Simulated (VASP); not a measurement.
# NaHfO: single point with PBE

Crystal: NaHfO.

```
Na Hf O
1.0
     3.24942    0.00000    0.00000
     0.00000    3.24942    0.00000
     0.00000    0.00000    4.91549
Na Hf O
1 1 1
Direct
  0.50000 0.50000 0.50000
  0.50000 0.50000 0.00000
  0.00000 0.00000 0.50000
```

The cell was generated, and may not be a known phase.

| Item | Value |
| --- | --- |
| Program | VASP 6.6.1 |
| Task | single point |
| Functional | PBE |
| Potentials or basis | VASP PAW PBE potentials, release 64 (Na_pv, Hf_pv, O) |
| Cutoff | 600 eV |
| k mesh | 6 × 6 × 4 |
| Occupations | gaussian, width 0.1 eV |
| Spin | no spin polarisation |
| Dipole correction | no |
| Further INCAR settings | ALGO = Normal; EDIFF = 1e-06; NBANDS = 18 |

```json
{"Pressure": "-2.3 GPa", "Band gap on the k mesh": "zero (an odd number of electrons rules out a gap without spin polarisation)"}
```

Stress tensor (GPa, compression positive):
```
-17.50   0.00   0.00
  0.00 -17.50   0.00
  0.00   0.00  28.16
```

Levels at points of the mesh, in eV from the Fermi level:
| k point | band 9 | band 10 | band 11 | band 12 | band 13 | band 14 | band 15 | band 16 |
| --- | --- | --- | --- | --- | --- | --- | --- | --- |
| (0.00, 0.00, 0.00) | -3.08 | -1.73 | -1.73 | -1.11 | -0.62 | 1.99 | 1.99 | 3.97 |
| (0.50, 0.00, 0.00) | -3.32 | -1.80 | -1.20 | 0.69 | 0.81 | 1.04 | 2.15 | 2.33 |
| (0.50, 0.50, 0.00) | -3.07 | -2.13 | -1.35 | -0.35 | -0.35 | 0.09 | 4.67 | 4.67 |
| (0.00, 0.00, 0.50) | -1.82 | -1.82 | -1.25 | -1.06 | 1.13 | 1.63 | 2.32 | 2.32 |
| (0.50, 0.00, 0.50) | -3.02 | -2.02 | -1.75 | -0.72 | 0.65 | 2.02 | 2.36 | 2.63 |
| (0.50, 0.50, 0.50) | -3.39 | -3.10 | 0.05 | 0.75 | 0.75 | 1.12 | 3.68 | 3.68 |

Wall time 37 s on 1 thread of Intel Xeon 8481C, on a shared host, peak memory 0.2 GiB.

Caveat: the stress differs along the axes, from -18 to 28 GPa; spin-orbit coupling is left out, which moves the levels of the heavy elements.
